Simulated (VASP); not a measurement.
Write the native input for VASP 6.6.1 that does the following.

```
Task                   : single point
Functional             : PBE
Potentials or basis    : VASP PAW PBE potentials, release 64 (Cr_pv)
Cutoff                 : 500 eV
k mesh                 : 20 × 20 × 20
Occupations            : gaussian, width 0.1 eV
Spin                   : no spin polarisation
Dipole correction      : no
Further INCAR settings : ALGO = Normal; EDIFF = 1e-06; NBANDS = 12
```

The structure of Cr lies in POSCAR:

```
Cr
1.0
   -1.4238877458      1.4238877458      1.4238877458
    1.4238877458     -1.4238877458      1.4238877458
    1.4238877458      1.4238877458     -1.4238877458
Cr
1
Direct
    0.0000000000      0.0000000000      0.0000000000
```

One way to write it, as run:

INCAR

```
SYSTEM = Cr
PREC = Accurate
ENCUT = 500
EDIFF = 1E-6
ISMEAR = 0
SIGMA = 0.1
LREAL = .False.
LASPH = .True.
NELM = 120
ALGO = Normal
ISIF = 2
LWAVE = .False.
LCHARG = .False.
GGA = PE
NBANDS = 12
GGA_COMPAT = .False.
```

KPOINTS

```
Automatic mesh
0
Gamma
  20 20 20
  0 0 0
```

Potentials or basis: VASP PAW PBE potentials, release 64 (Cr_pv).

The run is started by

```console
$ cat potpaw_PBE.64/Cr_pv/POTCAR > POTCAR
$ mpirun -np 1 vasp_std > vasp.out
```

It gave:

- Pressure: -1.3 GPa
- Band gap on the k mesh: zero (band 6 reaches 13.42 eV, above the bottom of band 7 at 10.07 eV)

Caveat: the run has no spin polarisation.

Run time: 36 s on 1 thread of Intel Xeon 8259CL (shared host), peak memory 0.14 GiB.
